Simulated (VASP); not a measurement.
# BePt3 (Pm-3m) in VASP: further runs

Runs on BePt3. Level: PBE. Tasks: single point, relaxation of cell and atoms.

All numbers are computed with VASP 6.6.1; they aren't measurements. Logs are shortened: lines on timing, memory, paths and dates and some standing lists are left out, and cuts for length are marked.

## 1. The cell of the first run

The structure is cubic, space group Pm-3m (No. 221). Conventional cell: a = 3.839 Å, b = 3.839 Å, c = 3.839 Å, α = 90.00°, β = 90.00°, γ = 90.00°. Within 3.6 Å of Be (site symmetry m-3m) lie 12 Pt at 2.71 Å. Pt (site symmetry 4/mmm) has 8 Pt at 2.71 Å and 4 Be at 2.71 Å within 3.6 Å. Pt (site symmetry 4/mmm) has 4 Be at 2.71 Å and 8 Pt at 2.71 Å within 3.6 Å.

## 2. Single point, PBE

Input file INCAR:

```
SYSTEM = BePt3
PREC = Accurate ; ENCUT = 520
EDIFF = 1E-6 ; ISMEAR = 0
SIGMA = 0.1 ; LREAL = .False.
LASPH = .True. ; NELM = 100
ALGO = Fast ; ISIF = 2
LWAVE = .False. ; LCHARG = .False.
GGA = PE ; NBANDS = 42
```

Input file KPOINTS:

```
Automatic mesh
0
Gamma
  6 6 4
  0 0 0
```

Input file POSCAR:

```
BePt3
1.0
    0.0000000000      3.8390260282      0.0000000000
    0.0000000000      0.0000000000      3.8390260282
    7.6780520563      0.0000000000      0.0000000000
Be Pt
2 6
Direct
    1.0000000000      1.0000000000      0.0000000000
    1.0000000000      1.0000000000      0.5000000000
    0.5000000000      0.5000000000      0.5000000000
    0.5000000000      0.5000000000      1.0000000000
    0.0000000000      0.5000000000      0.2500000000
    0.0000000000      0.5000000000      0.7500000000
    0.5000000000      0.0000000000      0.2500000000
    0.5000000000      0.0000000000      0.7500000000
```

Potentials or basis: VASP PAW PBE potentials, release 64 (Be, Pt).

The run is started by

```
cat potpaw_PBE.64/Be/POTCAR potpaw_PBE.64/Pt/POTCAR > POTCAR
mpirun -np 1 vasp_std > vasp.out
```

OUTCAR:

```text
SYSTEM = BePt3
   PREC = Accurate
   ENCUT = 520
   EDIFF = 1E-6
   ISMEAR = 0
   LREAL = .False.
   LASPH = .True.
   NELM = 100
   ISIF = 2
   GGA = PE

 ion  position               nearest neighbor table
   1  0.000  0.000  0.000-   5 2.71   6 2.71   7 2.71   8 2.71   5 2.71   6 2.71   7 2.71   8 2.71
                             4 2.71   4 2.71   4 2.71   4 2.71
   2  0.000  0.000  0.500-   5 2.71   6 2.71   7 2.71   8 2.71   5 2.71   6 2.71   7 2.71   8 2.71
                             3 2.71   3 2.71   3 2.71   3 2.71
   3  0.500  0.500  0.500-   5 2.71   6 2.71   7 2.71   8 2.71   7 2.71   8 2.71   5 2.71   6 2.71
                             2 2.71   2 2.71   2 2.71   2 2.71
   4  0.500  0.500  0.000-   5 2.71   6 2.71   7 2.71   8 2.71   7 2.71   8 2.71   5 2.71   6 2.71
                             1 2.71   1 2.71   1 2.71   1 2.71
   5  0.000  0.500  0.250-   1 2.71   2 2.71   3 2.71   4 2.71   1 2.71   2 2.71   3 2.71   4 2.71
                             7 2.71   7 2.71   7 2.71   7 2.71
   6  0.000  0.500  0.750-   1 2.71   2 2.71   3 2.71   4 2.71   1 2.71   2 2.71   3 2.71   4 2.71
                             8 2.71   8 2.71   8 2.71   8 2.71
   7  0.500  0.000  0.250-   1 2.71   2 2.71   3 2.71   4 2.71   3 2.71   4 2.71   1 2.71   2 2.71
                             5 2.71   5 2.71   5 2.71   5 2.71
   8  0.500  0.000  0.750-   1 2.71   2 2.71   3 2.71   4 2.71   3 2.71   4 2.71   1 2.71   2 2.71
                             6 2.71   6 2.71   6 2.71   6 2.71

  LATTYP: Found a simple tetragonal cell.
 ALAT       =     3.8390260282
 C/A-ratio  =     2.0000000000

  Lattice vectors:

 A1 = (   0.0000000000,   3.8390260282,   0.0000000000)
 A2 = (   0.0000000000,   0.0000000000,   3.8390260282)
 A3 = (   7.6780520563,   0.0000000000,   0.0000000000)

Analysis of symmetry for initial positions (statically):
=====================================================================
 Subroutine PRICEL returns following result:

  LATTYP: Found a simple cubic cell.
 ALAT       =     3.8390260282

  Lattice vectors:

 A1 = (   0.0000000000,   3.8390260282,   0.0000000000)
 A2 = (   0.0000000000,   0.0000000000,   3.8390260282)
 A3 = (   3.8390260282,   0.0000000000,   0.0000000000)

   2 primitive cells build up your supercell.

 Routine SETGRP: Setting up the symmetry group for a
 simple tetragonal supercell.

[... 130 lines left out ...]
   ENCUT  =  520.0 eV  38.22 Ry    6.18 a.u.   7.14  7.14 14.28*2*pi/ulx,y,z
   NELM   =    100;   NELMIN=  2; NELMDL= -5     # of ELM steps
   EDIFF  = 0.1E-05   stopping-criterion for ELM
   LREAL  =      F    real-space projection
   EDIFFG = 0.1E-04   stopping-criterion for IOM
   NSW    =      0    number of steps for IOM
   IBRION =     -1    ionic relax: 0-MD 1-quasi-New 2-CG
   NFREE  =      0    steps in history (QN), initial steepest desc. (CG)
   ISIF   =      2    stress and relaxation
   ISYM   =      2    0-nonsym 1-usesym 2-fastsym
   POTIM  = 0.5000    time-step for ionic-motion
   TEBEG  =    0.0;   TEEND  =   0.0 temperature during run
   PSTRESS=    0.0 pullay stress
   NELECT =      64.0000    total number of electrons
   NUPDOWN=      -1.0000    fix difference up-down
   EMIN   =  10.00;   EMAX   =-10.00  energy-range for DOS
   EFERMI =   0.00;   METHOD = LEGACY
   ISMEAR =     0;   SIGMA  =   0.10  broadening in eV -4-tet -1-fermi 0-gaus
   EFERMI_NEDOS =   21; number of points for ismear=-14 and -15
   IALGO  =     68    algorithm
   IMIX   =      4    mixing-type and parameters
     AMIX     =   0.40;   BMIX     =  1.00
     AMIX_MAG =   1.60;   BMIX_MAG =  1.00
  volume/ion in A,a.u.               =      14.15        95.46
  Fermi-wavevector in a.u.,A,eV,Ry     =   1.353850  2.558405 24.938239  1.832909
  Thomas-Fermi vector in A             =   2.481071
   LORBIT       =      0    0 simple, 1 ext, 2 COOP (PROOUT), +10 PAW based schemes
   GGA     = PE    functional components
   LHFCALC =     F    Hartree Fock is set to
   AEXX    =    0.0000 exact exchange contribution
   IVDW    =     0    specifies the selected vdW correction
   LEPSILON=     F    determine dielectric tensor
   LRPA    =     F    only Hartree local field effects (RPA)
 non-spin polarized calculation
 RMM-DIIS sequential band-by-band and
 Gauss-broadening in eV      SIGMA  =   0.10
  energy-cutoff  :      520.00
  volume of cell :      113.16
 maximum number of plane-waves:      3084
 NGX is ok and might be reduce to    30

 number of electron      63.9999978 magnetization

 Free energy of the ion-electron system (eV)
  ---------------------------------------------------
  ext. energy  EPLUGINS =         0.00000000
  ---------------------------------------------------
  free energy    TOTEN  =       -46.26329518 eV

  energy without entropy =      -46.24044030  energy(sigma->0) =      -46.25186774

 E-fermi :   9.8245     XC(G=0): -12.6796

 val. band max:        9.8182411603   @ k =   0.5000   0.3333   0.0000
 cond. band min:       9.8488502173   @ k =   0.1667   0.0000   0.0000
 fundamental gap:      0.0306090570
 Fermi energy:         9.8245454589

 k-point     1 :       0.0000    0.0000    0.0000
  band No.  band energies     occupation
      1      -0.1913      2.00000
      2       2.0200      2.00000
      3       2.4808      2.00000
      4       3.1266      2.00000
      5       3.8040      2.00000
      6       3.8378      2.00000
[... 1069 lines left out ...]
     41      16.6839      0.00000
     42      16.6839      0.00000

 [... further k-points ...]
[... 5 lines left out ...]
  --------------------------------------------------------------------------------------
  -------------------------------------------------------------------------------------
  Total       -0.3073150     -0.2953834     -0.2953834     -0.0000000      0.0000000      0.0000000
  in kB       -4.3511207     -4.1821881     -4.1821881     -0.0000000      0.0000000      0.0000000
  external PRESSURE =      -4.2384990 kB  Pullay stress =       0.0000000 kB

 VOLUME and BASIS-vectors are now :
 -----------------------------------------------------------------------------
  energy-cutoff  :      520.00
  volume of cell :      113.16
      direct lattice vectors                 reciprocal lattice vectors
     0.000000000  3.839026028  0.000000000     0.000000000  0.260482735  0.000000000
     0.000000000  0.000000000  3.839026028     0.000000000  0.000000000  0.260482735
     7.678052056  0.000000000  0.000000000     0.130241368  0.000000000  0.000000000

 POSITION                                       TOTAL-FORCE (eV/Angst)
 -----------------------------------------------------------------------------------
      0.00000      0.00000      0.00000         0.000000      0.000000     -0.000000
      3.83903      0.00000      0.00000         0.000000      0.000000     -0.000000
      3.83903      1.91951      1.91951         0.000000     -0.000000     -0.000000
      0.00000      1.91951      1.91951         0.000000     -0.000000     -0.000000
      1.91951      0.00000      1.91951         0.000000     -0.000000      0.000000
      5.75854      0.00000      1.91951        -0.000000     -0.000000      0.000000
      1.91951      1.91951      0.00000         0.000000     -0.000000     -0.000000
      5.75854      1.91951      0.00000        -0.000000     -0.000000     -0.000000
 -----------------------------------------------------------------------------------
    total drift:                                0.000000      0.000000      0.000000

  FREE ENERGIE OF THE ION-ELECTRON SYSTEM (eV)
  ---------------------------------------------------
  free  energy   TOTEN  =       -46.2632951806 eV

  energy  without entropy=      -46.2404403030  energy(sigma->0) =      -46.25186774
```

Wall time 3.3 min (1 thread of Intel Xeon 8259CL, shared host); peak memory 0.25 GiB.

What came out:

| Property | Result |
| --- | --- |
| Free energy | -46.2633 eV |
| Pressure | -0.4 GPa |
| Band gap on the k mesh | zero (bands 32 and 33 overlap by 1.05 eV) |

Levels at points of the mesh, in eV from the Fermi level:
| k point | band 29 | band 30 | band 31 | band 32 | band 33 | band 34 | band 35 | band 36 |
| --- | --- | --- | --- | --- | --- | --- | --- | --- |
| (0.00, 0.00, 0.00) | 0.36 | 0.61 | 0.61 | 0.61 | 0.82 | 0.82 | 0.83 | 0.83 |
| (0.50, 0.00, 0.00) | -1.73 | -1.64 | -1.29 | -0.61 | 0.04 | 0.83 | 1.98 | 1.98 |
| (0.50, 0.50, 0.00) | -1.45 | -1.44 | -1.30 | -0.30 | 0.04 | 0.35 | 0.35 | 0.36 |
| (0.00, 0.00, 0.50) | -0.80 | -0.80 | -0.34 | -0.34 | 0.82 | 0.82 | 3.05 | 3.05 |
| (0.50, 0.00, 0.50) | -0.98 | -0.98 | -0.77 | -0.77 | -0.44 | -0.44 | 3.19 | 3.19 |
| (0.50, 0.50, 0.50) | -1.16 | -1.16 | -0.40 | -0.40 | -0.30 | -0.30 | 1.42 | 1.42 |

Caveat: spin-orbit coupling is left out, which moves the levels of the heavy elements.

## 3. Single point, PBE

Input file INCAR:

```
ALGO = Normal ; EDIFF = 1E-6
ENCUT = 520 ; GGA = PE
ISIF = 2 ; ISMEAR = 0
LASPH = T ; LCHARG = T
LELF = T ; LREAL = F
LVHAR = T ; LWAVE = F
NBANDS = 24 ; NELM = 100
PREC = Accurate ; SIGMA = 0.1
```

Input file KPOINTS:

```
k-points
0
Gamma
  12 12 12
```

Input file POSCAR:

```
BePt3
1.0
    3.8390260282      0.0000000000      0.0000000000
    0.0000000000      3.8390260282      0.0000000000
    0.0000000000      0.0000000000      3.8390260282
Be Pt
1 3
Direct
    0.0000000000      0.0000000000      0.0000000000
    0.0000000000      0.5000000000      0.5000000000
    0.5000000000      0.0000000000      0.5000000000
    0.5000000000      0.5000000000      0.0000000000
```

Potentials or basis: VASP PAW PBE potentials, release 64 (Be, Pt).

The run is started by

```
cat potpaw_PBE.64/Be/POTCAR potpaw_PBE.64/Pt/POTCAR > POTCAR
mpirun -np 1 vasp_std > vasp.out
```

Wall time 1.7 min (1 thread of Intel Xeon 8259CL, shared host); peak memory 0.21 GiB.

Results (log left out):

- Free energy: -23.1176 eV
- Pressure: -0.4 GPa
- Band gap on the k mesh: zero (bands 16 and 17 overlap by 1.13 eV)

Levels at points of the mesh, in eV from the Fermi level:
```csv
k point,band 13,band 14,band 15,band 16,band 17,band 18,band 19,band 20
"(0.00, 0.00, 0.00)",0.38,0.65,0.65,0.65,0.85,0.85,0.85,7.31
"(0.50, 0.00, 0.00)",-2.00,-2.00,-1.71,-0.59,0.85,5.39,5.48,5.48
"(0.50, 0.50, 0.00)",-2.42,-1.87,-1.62,-1.27,0.06,2.01,2.01,7.60
"(0.50, 0.50, 0.50)",-1.49,-1.42,-1.42,-0.26,0.38,0.38,0.38,4.92
```

Caveat: spin-orbit coupling is left out, which moves the levels of the heavy elements.

## 4. Relaxation of cell and atoms, PBE

Input file INCAR:

```
SYSTEM = BePt3
  PREC = Accurate
  ENCUT = 600
  EDIFF = 1E-7
  ISMEAR = 0
  SIGMA = 0.1
  LREAL = .False.
  LASPH = .True.
  NELM = 80
  ALGO = Fast
  ISIF = 3
  LWAVE = .False.
  LCHARG = .False.
  GGA = PE
  IBRION = 2
  NSW = 100
  EDIFFG = -0.01
```

Input file KPOINTS:

```
regular mesh
0
Gamma
  12 12 12
  0 0 0
```

Input file POSCAR:

```
BePt3
1.0
    3.8396807113      0.0000000000      0.0000000000
    0.0000000000      3.8396807113      0.0000000000
    0.0000000000      0.0000000000      3.8396807113
Be Pt
1 3
Direct
    0.0000000000      0.0000000000      0.0000000000
    0.0000000000      0.5000000000      0.5000000000
    0.5000000000      0.0000000000      0.5000000000
    0.5000000000      0.5000000000      0.0000000000
```

Potentials or basis: VASP PAW PBE potentials, release 64 (Be, Pt).

The run is started by

```
cat potpaw_PBE.64/Be/POTCAR potpaw_PBE.64/Pt/POTCAR > POTCAR
mpirun -np 1 vasp_std > vasp.out
```

OUTCAR:

```text
SYSTEM = BePt3
   PREC = Accurate
   ENCUT = 600
   EDIFF = 1E-7
   ISMEAR = 0
   LREAL = .False.
   LASPH = .True.
   NELM = 80
   ISIF = 3
   GGA = PE
   IBRION = 2
   NSW = 100
   EDIFFG = -0.01

 ion  position               nearest neighbor table
   1  0.000  0.000  0.000-   2 2.72   3 2.72   4 2.72   2 2.72   3 2.72   2 2.72   4 2.72   2 2.72
                             3 2.72   4 2.72   3 2.72   4 2.72
   2  0.000  0.500  0.500-   1 2.72   3 2.72   4 2.72   1 2.72   4 2.72   1 2.72   3 2.72   1 2.72
                             3 2.72   4 2.72   4 2.72   3 2.72
   3  0.500  0.000  0.500-   1 2.72   2 2.72   4 2.72   1 2.72   4 2.72   2 2.72   4 2.72   4 2.72
                             1 2.72   2 2.72   1 2.72   2 2.72
   4  0.500  0.500  0.000-   1 2.72   2 2.72   3 2.72   2 2.72   3 2.72   1 2.72   3 2.72   3 2.72
                             1 2.72   2 2.72   2 2.72   1 2.72

  LATTYP: Found a simple cubic cell.
 ALAT       =     3.8396807113

  Lattice vectors:

 A1 = (   3.8396807113,   0.0000000000,   0.0000000000)
 A2 = (   0.0000000000,   3.8396807113,   0.0000000000)
 A3 = (   0.0000000000,   0.0000000000,   3.8396807113)

Analysis of symmetry for initial positions (statically):
[... 183 lines left out ...]

  FORCE on cell =-STRESS in cart. coord.  units (eV):
  Direction    XX          YY          ZZ          XY          YZ          ZX
  --------------------------------------------------------------------------------------
  -------------------------------------------------------------------------------------
  Total       -0.1755588     -0.1755588     -0.1755588     -0.0000000     -0.0000000      0.0000000
  in kB       -4.9687571     -4.9687571     -4.9687571     -0.0000000     -0.0000000      0.0000000
  external PRESSURE =      -4.9687571 kB  Pullay stress =       0.0000000 kB
[... 63 lines left out ...]
--------------------------------------- Ionic step        3  -------------------------------------------

 number of electron      32.0000007 magnetization

 Free energy of the ion-electron system (eV)
  ---------------------------------------------------
  ext. energy  EPLUGINS =         0.00000000
  ---------------------------------------------------
  free energy    TOTEN  =       -23.11817259 eV

  energy without entropy =      -23.10344988  energy(sigma->0) =      -23.11081124

 E-fermi :   9.8222     XC(G=0): -12.6900

 val. band max:        9.8210131853   @ k =   0.3333   0.2500   0.0000
 cond. band min:       9.8249733980   @ k =   0.3333   0.3333   0.0000
 fundamental gap:      0.0039602127
 Fermi energy:         9.8221814435

 k-point     1 :       0.0000    0.0000    0.0000
  band No.  band energies     occupation
      1      -0.1799      2.00000
      2       2.4897      2.00000
      3       3.8528      2.00000
      4       3.8528      2.00000
      5       3.8528      2.00000
      6       4.1597      2.00000
[... 541 lines left out ...]
     19      12.9044      0.00000
     20      16.3112      0.00000

 [... further k-points ...]
[... 5 lines left out ...]
  --------------------------------------------------------------------------------------
  -------------------------------------------------------------------------------------
  Total        0.0059710      0.0059710      0.0059710      0.0000000     -0.0000000      0.0000000
  in kB        0.1693749      0.1693749      0.1693749      0.0000000     -0.0000000      0.0000000
  external PRESSURE =       0.1693749 kB  Pullay stress =       0.0000000 kB
[... 19 lines left out ...]
  FREE ENERGIE OF THE ION-ELECTRON SYSTEM (eV)
  ---------------------------------------------------
  free  energy   TOTEN  =       -23.1181725935 eV

  energy  without entropy=      -23.1034498769  energy(sigma->0) =      -23.11081124

 reached required accuracy - stopping structural energy minimisation
```

OSZICAR:

```text
N       E                     dE             d eps       ncg     rms          rms(c)
DAV:   1     0.196356748766E+03    0.19636E+03   -0.17834E+04  3360   0.171E+03
DAV:   2    -0.154704538012E+02   -0.21183E+03   -0.19817E+03  3716   0.327E+02
DAV:   3    -0.246973790165E+02   -0.92269E+01   -0.84976E+01  4232   0.668E+01
[... 28 lines left out ...]
RMM:   4    -0.231181683665E+02    0.70290E-05   -0.24851E-04  3408   0.861E-02    0.173E-02
RMM:   5    -0.231181719061E+02   -0.35395E-05   -0.39208E-05  3585   0.370E-02    0.120E-02
RMM:   6    -0.231181724115E+02   -0.50540E-06   -0.65958E-06  3414   0.192E-02    0.169E-03
RMM:   7    -0.231181725892E+02   -0.17775E-06   -0.19643E-06  3327   0.802E-03    0.105E-03
RMM:   8    -0.231181725935E+02   -0.43365E-08   -0.27502E-07  2275   0.404E-03
   3 F= -.23118173E+02 E0= -.23110811E+02  d E =-.201890E-03
```

Wall time 4.4 min (1 thread of Intel Xeon 8259CL, shared host); peak memory 0.23 GiB.

What came out:

* Free energy: -23.1182 eV
* Relaxed volume: 14.12 Å³/atom
* Relaxed cell: a = 3.837 Å, b = 3.837 Å, c = 3.837 Å, α = 90.00°, β = 90.00°, γ = 90.00°
* Space group after relaxing (to 0.1 Å): Pm-3m (No. 221)
* Energy gained by relaxing: 0.1 meV/atom
* Ionic steps: 3
* Pressure after relaxing: 0.0 GPa
* Band gap on the k mesh: zero (bands 16 and 17 overlap by 1.13 eV)

Step by step:
| step | energy change (eV) | largest force (eV/Å) | pressure (GPa) | volume (Å³) |
| --- | --- | --- | --- | --- |
| 1 | 0.0000 | 0.0000 | -0.50 | 56.61 |
| 2 | 0.0005 | 0.0000 | 0.96 | 56.25 |
| 3 | -0.0002 | 0.0000 | 0.02 | 56.48 |

Final structure:
```
Be Pt
1.0
     3.83680    0.00000    0.00000
     0.00000    3.83680    0.00000
     0.00000    0.00000    3.83680
Be Pt
1 3
Direct
  0.00000 0.00000 0.00000
  0.00000 0.50000 0.50000
  0.50000 0.00000 0.50000
  0.50000 0.50000 0.00000
```

Caveat: spin-orbit coupling is left out, which moves the levels of the heavy elements.

## 5. The runs side by side

| task | cell | k mesh | cutoff (eV) | gap on the mesh (eV) | pressure (GPa) |
| --- | --- | --- | --- | --- | --- |
| single point | a = 3.839, b = 3.839, c = 7.678 Å, 8 atoms, atomic positions A | 6 × 6 × 4 | 520 | none | -0.4 |
| single point | a = 3.839 Å, 4 atoms, atomic positions B | 12 × 12 × 12 | 520 | none | -0.4 |
| relaxation of cell and atoms | relaxed from a = 3.840 Å, 4 atoms, atomic positions B | 12 × 12 × 12 | 600 | none | 0.0 |

Alike in all rows: level PBE; potentials or basis VASP PAW PBE potentials, release 64 (Be, Pt); no spin polarisation; smearing gaussian 0.1 eV.

Caveats: spin-orbit coupling is left out, which moves the levels of the heavy elements.

Absolute energies hang on the potentials; compare differences alone.

The gap in the log of VASP goes by the Fermi energy; the results here count the filled bands.